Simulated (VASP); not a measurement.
Wanted: the native input for a VASP 6.6.1 run.

* Task: single point
* Functional: PBE
* Potentials or basis: VASP PAW PBE potentials, release 64 (Ga_d, P)
* Cutoff: 500 eV
* k mesh: 16 × 16 × 16
* Occupations: gaussian, width 0.01 eV
* Spin: no spin polarisation
* Dipole correction: no
* Further INCAR settings: ALGO = Normal; EDIFF = 1e-06; NBANDS = 16

The structure of GaP lies in POSCAR:

```
GaP
1.0
    0.0000000000      2.7254102038      2.7254102038
    2.7254102038      0.0000000000      2.7254102038
    2.7254102038      2.7254102038      0.0000000000
Ga P
1 1
Direct
    0.0000000000      0.0000000000      0.0000000000
    0.2500000000      0.2500000000      0.2500000000
```

One way to write it, as run:

INCAR

```
SYSTEM = GaP
  ALGO = Normal
  EDIFF = 1E-6
  ENCUT = 500
  GGA = PE
  GGA_COMPAT = .False.
  ISIF = 2
  ISMEAR = 0
  LASPH = .True.
  LCHARG = .True.
  LELF = .True.
  LREAL = .False.
  LVHAR = .True.
  LWAVE = .False.
  NBANDS = 16
  NELM = 120
  PREC = Accurate
  SIGMA = 0.01
```

KPOINTS

```
k-points
0
Gamma
  16 16 16
  0 0 0
```

Potentials or basis: VASP PAW PBE potentials, release 64 (Ga_d, P).

Launch:

```console
$ cat potpaw_PBE.64/Ga_d/POTCAR potpaw_PBE.64/P/POTCAR > POTCAR
$ mpirun -np 1 vasp_std > vasp.out
```

Results of the run:

```yaml
Pressure: 2.4 GPa
Band_gap_on_the_k_mesh: 1.60 eV (least direct gap 1.83 eV)
```

Run time: 58 s on 1 thread of Intel(R) Xeon(R) Processor (Emerald Rapids), with other jobs on the host, peak memory 0.22 GiB.
